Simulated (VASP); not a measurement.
# InP (F-43m) in VASP: further runs, part 2 of 2

VASP 6.6.1.

### 3 Single point, LDA

This run uses another cell than the first one, of 19.94 Å³/atom.

INCAR

```
SYSTEM = InP
  PREC = Accurate
  ENCUT = 500
  EDIFF = 1E-6
  ISMEAR = 0
  SIGMA = 0.01
  LREAL = .FALSE.
  LASPH = .TRUE.
  NELM = 120
  ALGO = Normal
  ISIF = 2
  LWAVE = .FALSE.
  LCHARG = .TRUE.
  LELF = .TRUE.
  LVHAR = .TRUE.
  NBANDS = 16
  GGA_COMPAT = .FALSE.
```

KPOINTS

```
regular mesh
0
G
  10 10 10
  0 0 0
```

POSCAR

```
InP
1.0
    0.0000000000      2.7115551606      2.7115551606
    2.7115551606      0.0000000000      2.7115551606
    2.7115551606      2.7115551606      0.0000000000
In P
1 1
Direct
    0.0000000000      0.0000000000      0.0000000000
    0.7500000000      0.7500000000      0.7500000000
```

Potentials or basis: VASP PAW LDA potentials, release 64 (In_d, P).

Run with:

```bash
cat potpaw_LDA.64/In_d/POTCAR potpaw_LDA.64/P/POTCAR > POTCAR
mpirun -np 1 vasp_std > vasp.out
```

OUTCAR:

```text
SYSTEM = InP
   PREC = Accurate
   ENCUT = 500
   EDIFF = 1E-6
   ISMEAR = 0
   LREAL = .FALSE.
   LASPH = .TRUE.
   NELM = 120
   ISIF = 2

 ion  position               nearest neighbor table
   1  0.000  0.000  0.000-   2 2.35   2 2.35   2 2.35   2 2.35
   2  0.750  0.750  0.750-   1 2.35   1 2.35   1 2.35   1 2.35

  LATTYP: Found a face centered cubic cell.
 ALAT       =     5.4231103212

  Lattice vectors:

 A1 = (   0.0000000000,   2.7115551606,   2.7115551606)
 A2 = (   2.7115551606,   0.0000000000,   2.7115551606)
 A3 = (   2.7115551606,   2.7115551606,   0.0000000000)

Analysis of symmetry for initial positions (statically):
=====================================================================
 Subroutine PRICEL returns:
 Original cell was already a primitive cell.

 Routine SETGRP: Setting up the symmetry group for a
 face centered cubic supercell.

 Subroutine GETGRP returns: Found 24 space group operations
 (whereof 24 operations were pure point group operations)
 out of a pool of 48 trial point group operations.

The static configuration has the point symmetry T_d .

Analysis of symmetry for dynamics (positions and initial velocities):
=====================================================================
 Subroutine PRICEL returns:
 Original cell was already a primitive cell.

 Routine SETGRP: Setting up the symmetry group for a
 face centered cubic supercell.

 Subroutine GETGRP returns: Found 24 space group operations
 (whereof 24 operations were pure point group operations)
 out of a pool of 48 trial point group operations.

The dynamic configuration has the point symmetry T_d .

 Subroutine INISYM returns: Found 24 space group operations
 (whereof 24 operations are pure point group operations),
 and found     1 'primitive' translations

----------------------------------------------------------------------------------------

                                     Primitive cell

  volume of cell :      39.8736

  direct lattice vectors                    reciprocal lattice vectors
     0.000000000  2.711555161  2.711555161    -0.184396028  0.184396028  0.184396028
     2.711555161  0.000000000  2.711555161     0.184396028 -0.184396028  0.184396028
     2.711555161  2.711555161  0.000000000     0.184396028  0.184396028 -0.184396028

  length of vectors
     3.834718083  3.834718083  3.834718083     0.319383288  0.319383288  0.319383288

  position of ions in fractional coordinates (direct lattice)
     0.000000000  0.000000000  0.000000000
     0.750000000  0.750000000  0.750000000

  ion indices of the primitive-cell ions
   primitive index   ion index
                 1           1
                 2           2

----------------------------------------------------------------------------------------

 KPOINTS: regular mesh

Automatic generation of k-mesh.
 Grid dimensions read from file:
 generate k-points for:   10   10   10

 Generating k-lattice:

  Cartesian coordinates                     Fractional coordinates (reciprocal lattice)
    -0.018439603  0.018439603  0.018439603     0.100000000  0.000000000  0.000000000
     0.018439603 -0.018439603  0.018439603     0.000000000  0.100000000  0.000000000
     0.018439603  0.018439603 -0.018439603     0.000000000  0.000000000  0.100000000

  Length of vectors
     0.031938329  0.031938329  0.031938329

  Shift w.r.t. Gamma in fractional coordinates (k-lattice)
     0.000000000  0.000000000  0.000000000

 Subroutine IBZKPT returns following result:
 ===========================================

 Found     47 irreducible k-points:

 Following reciprocal coordinates:
            Coordinates               Weight
  0.000000  0.000000  0.000000      1.000000
  0.100000  0.000000  0.000000      8.000000
  0.200000  0.000000  0.000000      8.000000
  0.300000  0.000000  0.000000      8.000000
  0.400000  0.000000  0.000000      8.000000
  0.500000  0.000000  0.000000      4.000000
[... 16 lines left out ...]
  0.300000  0.300000  0.000000      6.000000
  0.400000  0.300000  0.000000     24.000000
 [... further k-points ...]
   k-points           NKPTS =     47   k-points in BZ     NKDIM =     47   number of bands    NBANDS=     16
   number of dos      NEDOS =    301   number of ions     NIONS =      2
   total plane-waves  NPLWV =  21952
   dimension x,y,z NGX =    28 NGY =   28 NGZ =   28
   dimension x,y,z NGXF=    56 NGYF=   56 NGZF=   56
   ions per type =               1   1
   NGX,Y,Z   is equivalent  to a cutoff of  12.14, 12.14, 12.14 a.u.
   NGXF,Y,Z  is equivalent  to a cutoff of  24.28, 24.28, 24.28 a.u.
 SYSTEM =  InP
   PREC   = accura    normal or accurate (medium, high low for compatibility)
   ISTART =      0    job   : 0-new  1-cont  2-samecut
   ICHARG =      2    charge: 1-file 2-atom 10-const
   ISPIN  =      1    spin polarized calculation?
   LNONCOLLINEAR =      F non collinear calculations
   LSORBIT =      F    spin-orbit coupling
   LASPH  =      T    aspherical Exc in radial PAW
   ENCUT  =  500.0 eV  36.75 Ry    6.06 a.u.   6.99  6.99  6.99*2*pi/ulx,y,z
   NELM   =    120;   NELMIN=  2; NELMDL= -5     # of ELM steps
   EDIFF  = 0.1E-05   stopping-criterion for ELM
   LREAL  =      F    real-space projection
   EDIFFG = 0.1E-04   stopping-criterion for IOM
   NSW    =      0    number of steps for IOM
   IBRION =     -1    ionic relax: 0-MD 1-quasi-New 2-CG
   NFREE  =      0    steps in history (QN), initial steepest desc. (CG)
   ISIF   =      2    stress and relaxation
   ISYM   =      2    0-nonsym 1-usesym 2-fastsym
   POTIM  = 0.5000    time-step for ionic-motion
   TEBEG  =    0.0;   TEEND  =   0.0 temperature during run
   PSTRESS=    0.0 pullay stress
   NELECT =      18.0000    total number of electrons
   NUPDOWN=      -1.0000    fix difference up-down
   EMIN   =  10.00;   EMAX   =-10.00  energy-range for DOS
   EFERMI =   0.00;   METHOD = LEGACY
   ISMEAR =     0;   SIGMA  =   0.01  broadening in eV -4-tet -1-fermi 0-gaus
   EFERMI_NEDOS =   21; number of points for ismear=-14 and -15
   IALGO  =     38    algorithm
   IMIX   =      4    mixing-type and parameters
     AMIX     =   0.40;   BMIX     =  1.00
     AMIX_MAG =   1.60;   BMIX_MAG =  1.00
  volume/ion in A,a.u.               =      19.94       134.54
  Fermi-wavevector in a.u.,A,eV,Ry     =   1.255848  2.373209 21.458500  1.577155
  Thomas-Fermi vector in A             =   2.389585
   LORBIT       =      0    0 simple, 1 ext, 2 COOP (PROOUT), +10 PAW based schemes
   GGA     = CA    functional components
   LHFCALC =     F    Hartree Fock is set to
   AEXX    =    0.0000 exact exchange contribution
   IVDW    =     0    specifies the selected vdW correction
   LEPSILON=     F    determine dielectric tensor
   LRPA    =     F    only Hartree local field effects (RPA)
 non-spin polarized calculation
 Gauss-broadening in eV      SIGMA  =   0.01
  energy-cutoff  :      500.00
  volume of cell :       39.87
 maximum number of plane-waves:      1031
   NGX = 13   NGY = 13   NGZ = 13

 number of electron      18.0000010 magnetization

 Free energy of the ion-electron system (eV)
  ---------------------------------------------------
  ext. energy  EPLUGINS =         0.00000000
  ---------------------------------------------------
  free energy    TOTEN  =        -9.05402612 eV

  energy without entropy =       -9.05402612  energy(sigma->0) =       -9.05402612

 E-fermi :   8.0522     XC(G=0): -10.6554

 val. band max:        7.9780668029   @ k =   0.0000   0.0000   0.0000
 cond. band min:       9.1066064362   @ k =   0.5000   0.5000   0.0000
 fundamental gap:      1.1285396333
 Fermi energy:         8.0522375866

 k-point     1 :       0.0000    0.0000    0.0000
  band No.  band energies     occupation
      1      -6.9820      2.00000
      2      -6.9820      2.00000
      3      -6.9820      2.00000
      4      -6.6691      2.00000
      5      -6.6691      2.00000
      6      -5.4621      2.00000
[... 8 lines left out ...]
     15      17.7549      0.00000
     16      17.7549      0.00000
[... 419 lines left out ...]
 k-point    24 :       0.4000    0.3000    0.0000
  band No.  band energies     occupation
      1      -7.2937      2.00000
      2      -6.8208      2.00000
      3      -6.8107      2.00000
      4      -6.7627      2.00000
      5      -6.6102      2.00000
      6      -3.0470      2.00000
[... 8 lines left out ...]
     15      18.8351      0.00000
     16      21.9106      0.00000

 [... further k-points ...]

------------------------ aborting loop because EDIFF is reached ----------------------------------------

  FORCE on cell =-STRESS in cart. coord.  units (eV):
  Direction    XX          YY          ZZ          XY          YZ          ZX
  --------------------------------------------------------------------------------------
  -------------------------------------------------------------------------------------
  Total        6.2224589      6.2224589      6.2224589     -0.0000000      0.0000000     -0.0000000
  in kB      250.0272194    250.0272194    250.0272194     -0.0000000      0.0000000     -0.0000000
  external PRESSURE =     250.0272194 kB  Pullay stress =       0.0000000 kB

 VOLUME and BASIS-vectors are now :
 -----------------------------------------------------------------------------
  energy-cutoff  :      500.00
  volume of cell :       39.87
      direct lattice vectors                 reciprocal lattice vectors
     0.000000000  2.711555161  2.711555161    -0.184396028  0.184396028  0.184396028
     2.711555161  0.000000000  2.711555161     0.184396028 -0.184396028  0.184396028
     2.711555161  2.711555161  0.000000000     0.184396028  0.184396028 -0.184396028

 POSITION                                       TOTAL-FORCE (eV/Angst)
 -----------------------------------------------------------------------------------
      0.00000      0.00000      0.00000         0.000000      0.000000      0.000000
      4.06733      4.06733      4.06733        -0.000000     -0.000000     -0.000000
 -----------------------------------------------------------------------------------
    total drift:                                0.000000      0.000000      0.000000

  FREE ENERGIE OF THE ION-ELECTRON SYSTEM (eV)
  ---------------------------------------------------
  free  energy   TOTEN  =        -9.0540261217 eV

  energy  without entropy=       -9.0540261217  energy(sigma->0) =       -9.05402612
```

OSZICAR:

```text
N       E                     dE             d eps       ncg     rms          rms(c)
DAV:   1     0.111273431424E+03    0.11127E+03   -0.84448E+03  1544   0.132E+03
DAV:   2    -0.274823556562E+01   -0.11402E+03   -0.10917E+03  1736   0.312E+02
DAV:   3    -0.948587875971E+01   -0.67376E+01   -0.67132E+01  1960   0.732E+01
DAV:   4    -0.965356435968E+01   -0.16769E+00   -0.16765E+00  1960   0.120E+01
DAV:   5    -0.966052631334E+01   -0.69620E-02   -0.69619E-02  2216   0.210E+00    0.862E+00
DAV:   6    -0.913852903651E+01    0.52200E+00   -0.65042E-01  2352   0.166E+01    0.500E+00
DAV:   7    -0.906009767270E+01    0.78431E-01   -0.23951E-01  2216   0.503E+00    0.141E+00
DAV:   8    -0.905453467601E+01    0.55630E-02   -0.26192E-02  1864   0.198E+00    0.838E-01
DAV:   9    -0.905407405856E+01    0.46062E-03   -0.16594E-03  2072   0.327E-01    0.442E-01
DAV:  10    -0.905405721962E+01    0.16839E-04   -0.34269E-04  2136   0.432E-01    0.156E-01
DAV:  11    -0.905402944646E+01    0.27773E-04   -0.12173E-04  2424   0.202E-01    0.679E-02
DAV:  12    -0.905402609731E+01    0.33491E-05   -0.10217E-05  1776   0.252E-02    0.214E-02
DAV:  13    -0.905402612170E+01   -0.24392E-07   -0.99115E-07  1232   0.650E-03
   1 F= -.90540261E+01 E0= -.90540261E+01  d E =-.217032E-28
```

stdout:

```text
POSCAR found type information on POSCAR InP
 POSCAR found :  2 types and       2 ions
 scaLAPACK will be used
 LDA part: xc-table for (Slater(with rela. corr.)+CA(PZ))
 , standard interpolation
 POSCAR, INCAR and KPOINTS ok, starting setup
 FFT: planning ... GRIDC
 FFT: planning ... GRID_SOFT
 FFT: planning ... GRID
 WAVECAR not read
 entering main loop
```

Run time: 35 s. Hardware: 1 thread of Intel Xeon 8481C, shared host; peak memory 0.16 GiB.

What came out:

```
Free energy            : -9.0540 eV
Pressure               : 25.0 GPa
Band gap on the k mesh : 1.13 eV (least direct gap 1.71 eV)
```

Caveat: the cell stands under pressure; spin-orbit coupling is left out, which moves the levels of the heavy elements. A k mesh can miss the band edges.
